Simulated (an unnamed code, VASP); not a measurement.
**ZrGa2S2 in VASP and in the unnamed code**

INCAR

```
SYSTEM = ZrGa2S2
PREC = Accurate
ENCUT = 600
EDIFF = 1E-6
ISMEAR = 0
SIGMA = 0.1
LREAL = .False.
LASPH = .True.
NELM = 80
ALGO = Normal
ISIF = 3
LWAVE = .False.
LCHARG = .False.
GGA = PE
IBRION = 2
NSW = 90
EDIFFG = -0.04
```

The input KPOINTS:

```
Automatic mesh
0
Gamma
  4 4 4
  0 0 0
```

POSCAR

```
ZrGa2S2
1.0
    4.4283012400      0.0000000000      0.0000000000
    0.0000000000      4.4283012400      0.0000000000
    0.0000000000      0.0000000000      6.3355147000
Zr Ga S
1 2 2
Direct
    0.5000000000      0.5000000000      0.6554381500
    0.5000000000      0.0000000000      0.8125503100
    0.0000000000      0.5000000000      0.8125503100
    0.5000000000      0.0000000000      0.4035034600
    0.0000000000      0.5000000000      0.4035034600
```

Input for the unnamed code:

```yaml
crystal:
  lattice:
    - [4.42830124, 0.0, 0.0]
    - [0.0, 4.42830124, 0.0]
    - [0.0, 0.0, 6.3355147]
  atoms:
    - { symbol: Zr, position: [0.5, 0.5, 0.65543815] }
    - { symbol: Ga, position: [0.5, 0.0, 0.81255031] }
    - { symbol: Ga, position: [0.0, 0.5, 0.81255031] }
    - { symbol: S, position: [0.5, 0.0, 0.40350346] }
    - { symbol: S, position: [0.0, 0.5, 0.40350346] }
basis:
  ecutwfc: 420
kpoints:
  mp_grid: { grid: [4, 4, 4] }
hamiltonian:
  xc: pbe
scf:
  occupations: { method: gaussian, width: 0.1 }
  lower_state_search: "off"
output:
  forces: true
  stress: true
  eigenvalues: true
relax:
  adjacent_minimum: "off"
  f_tol: 0.04
  max_steps: 70
  cell: { stress_tol: 0.4 }
```

Alike in both runs: task relaxation of cell and atoms; functional PBE; k mesh 4 × 4 × 4; occupations gaussian, width 0.1 eV; no spin polarisation.

```csv
,VASP,unnamed code
version,VASP 6.6.1,unnamed code
potentials or method,"VASP PAW PBE potentials, release 64 (Zr_sv, Ga_d, S)","scalar-relativistic, plane waves, PAW"
plane-wave cutoff (eV),600,420
valence electrons in the cell,50,50
```

VASP gave:

* gap on the k mesh at the Fermi level, each at its own relaxed structure (eV): none
* relaxed volume (Å³/atom): 22.48
* relaxed length of the cell vector where the two differ most in proportion (Å): 5.397

Task: Which values does the unnamed code return?

Result: gap on the k mesh at the Fermi level, each at its own relaxed structure (eV): none; relaxed volume (Å³/atom): 22.50; relaxed length of the cell vector where the two differ most in proportion (Å): 5.419.

A gap of «none» marks a metal or a gap that the smearing closes.

Time and hardware:

|  | VASP | unnamed code |
| --- | --- | --- |
| wall time | not given | 94 s |
| run on | 1 core | 1 thread |
| processor | AMD EPYC 9R45 (Zen 5) | Arm Neoverse V2 |
| launch command | `mpirun -np 1 vasp_std > vasp.out` | `dft run input.yaml --threads 1 --pin off --max-ram 2560MiB --backend cpu --events-out ev --progress --plain --runs-dir out` |

Each run was timed once on a host shared with other jobs, which can slow it. The unnamed code's time covers its whole relaxation, of 14 steps. The unnamed code was a development build.
